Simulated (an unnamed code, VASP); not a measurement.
## Ti14AsN16 in VASP and in the unnamed code

```
As Ti N
1.0
    -4.24659    4.24659    4.24659
     4.24659   -4.24659    4.24659
     4.24659    4.24659   -4.24659
As Ti N
1 14 16
Direct
  0.02336 0.04722 0.02343
  0.99510 0.25734 0.74577
  0.00723 0.50298 0.49535
  0.99995 0.73769 0.24451
  0.25072 0.99889 0.74784
  0.26165 0.25732 0.51132
  0.24447 0.73769 0.00016
  0.49341 0.98743 0.49360
  0.51119 0.25727 0.26171
  0.49521 0.50293 0.00729
  0.49275 0.73781 0.73743
  0.74765 0.99886 0.25074
  0.74558 0.25731 0.99521
  0.74722 0.49501 0.74736
  0.73710 0.73772 0.49281
  0.99805 0.99661 0.49817
  0.99158 0.24137 0.24942
  0.99522 0.49834 0.99533
  0.99963 0.74371 0.74361
  0.24945 0.99830 0.24958
  0.24922 0.24130 0.99161
  0.24847 0.49754 0.74860
  0.24982 0.75316 0.50289
  0.49805 0.99664 0.99819
  0.49800 0.24811 0.74967
  0.50258 0.49836 0.50270
  0.50280 0.75318 0.25000
  0.74829 0.99824 0.74840
  0.74959 0.24814 0.49813
  0.74853 0.49760 0.24866
  0.74357 0.74376 0.99979
```

Alike in both runs: functional PBE; k mesh 3 × 3 × 3; occupations methfessel-paxton of order 1, width 0.1 eV; no spin polarisation.

The unnamed code relaxed the structure, and its values are those at the end. VASP's run is a single point on that final structure, the one shown.

|  | VASP | unnamed code |
| --- | --- | --- |
| version | VASP 6.6.1 | unnamed code |
| potentials or method | VASP PAW PBE potentials, release 64 (As, Ti_sv, N) | plane-wave PAW DFT |
| plane-wave cutoff (eV) | 520 | 420 |
| valence electrons in the cell | 253 | 263 |

VASP gave:

```
rms of the force components (eV/Å) : 0.016
```

Problem. Which values does the unnamed code return?

Solution. rms of the force components (eV/Å): 0.003.

VASP's potentials hold 253 valence electrons a cell and the unnamed code's 263, so a difference there can come from the potentials and not from the codes.

Time and hardware:

|  | VASP | unnamed code |
| --- | --- | --- |
| wall time | not given | 157 s |
| run on | 1 core | 8 threads |
| processor | Intel Xeon 8259CL | Arm Neoverse N1 |
| launch command | `mpirun -np 1 vasp_std > vasp.out` | `dft run input.yaml --threads 8 --pin off --max-ram 19783MiB --backend cpu --events-out ev --progress --plain --runs-dir out` |

Each time is that of a single run on a shared host, so it is rough. The unnamed code's time covers its whole relaxation, of 9 steps. The unnamed code was a development build.
